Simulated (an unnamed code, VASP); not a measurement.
One calculation of Ru, two programs

```
Ru
1.0
     2.70580    0.00000    0.00000
    -1.35290    2.34329    0.00000
     0.00000    0.00000    4.17485
Ru
2
Direct
  0.33333 0.66667 0.25000
  0.66667 0.33333 0.75000
```

Change from the starting cell: strain -0.0250 x Voigt [0, 0, 1, 0, 0, 0], atoms carried along.

Alike in both runs: task single point; functional PBEsol; k mesh 24 × 24 × 12; occupations gaussian, width 0.15 eV; no spin polarisation.

```csv
,VASP,unnamed code
version,VASP 6.6.1,unnamed code
potentials or method,"VASP PAW PBE potentials, release 64 (Ru_pv)","scalar-relativistic, plane waves, PAW"
plane-wave cutoff (eV),520,420
valence electrons in the cell,28,32
```

|  | VASP | unnamed code | unnamed code less VASP |
| --- | --- | --- | --- |
| gap on the k mesh at the Fermi level (eV) | none | none | - |
| pressure (GPa) | 2.8 | 2.9 | +0.03 |
| traceless stress, the component that is largest in VASP (GPa) | 7.50 | 7.47 | -0.021 |

VASP's potentials were made for PBE, not for PBEsol. A gap of «none» marks a metal or a gap that the smearing closes. With one functional, cell and mesh, what is left measures potentials, basis and numerics. VASP's potentials hold 28 valence electrons a cell and the unnamed code's 32, so a difference there can come from the potentials and not from the codes.

Cost of the runs:

- unnamed code: 19 s of wall time on 1 thread of an Intel Xeon at 2.5 GHz (Skylake/Cascade Lake), started by `dft run input.yaml --threads 1 --pin off --max-ram 2560MiB --backend cpu --events-out ev --progress --plain --runs-dir out`.

Each time is that of a single run on a shared host, so it is rough. A time includes anything else that the run computed. The unnamed code was a development build. These times show the scale of the cost.
